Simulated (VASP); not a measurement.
Runs of VASP 6.6.1 on NiO (rock salt type). The structure is that of space group Fm-3m (No. 225), or close to it. The cells are those of the table. 

| level | cell | k mesh | smearing | gap on the mesh (eV) | pressure (GPa) |
| --- | --- | --- | --- | --- | --- |
| r2SCAN | a = 2.951 Å, angles 60.0°, 2 atoms | 14 × 14 × 14 | fermi-dirac 0.1 eV | none | -9.1 |
| r2SCAN | a = 2.861 Å, angles 60.0°, 2 atoms | 14 × 14 × 14 | fermi-dirac 0.1 eV | none | 13.2 |
| r2SCAN | a = 2.891 Å, angles 60.0°, 2 atoms | 14 × 14 × 14 | fermi-dirac 0.1 eV | none | 4.4 |
| PBE | a = 2.941 Å, angles 60.0°, 2 atoms | 45 × 45 × 45 | fermi-dirac 0.0612256 eV | none | (a) |

Alike in all rows: task single point; potentials or basis VASP PAW PBE potentials, release 64 (Ni, O); no spin polarisation; cutoff (eV) 520.

Q: Estimate the missing entries.

A: (a) 0.2.

Caveats: the run has no spin polarisation; semilocal functionals often make such compounds metallic where correlation or magnetic order opens a gap, which also shifts bond lengths; the PAW data sets were made with another functional, which shifts forces and pressure a little (some runs).

A gap of «none» marks levels without a gap at the run's occupations.

Wall times with 2 atoms in the input: r2SCAN single point (3 runs), 37 to 38 s each on one MPI rank of Intel Xeon 6975P-C (Granite Rapids); PBE single point, 10 min on one MPI rank of virtual AMD Turin. Launch command: `mpirun -np 1 vasp_std > vasp.out`. This isn't a like-for-like benchmark. The hosts were shared with other jobs, which can slow a run.
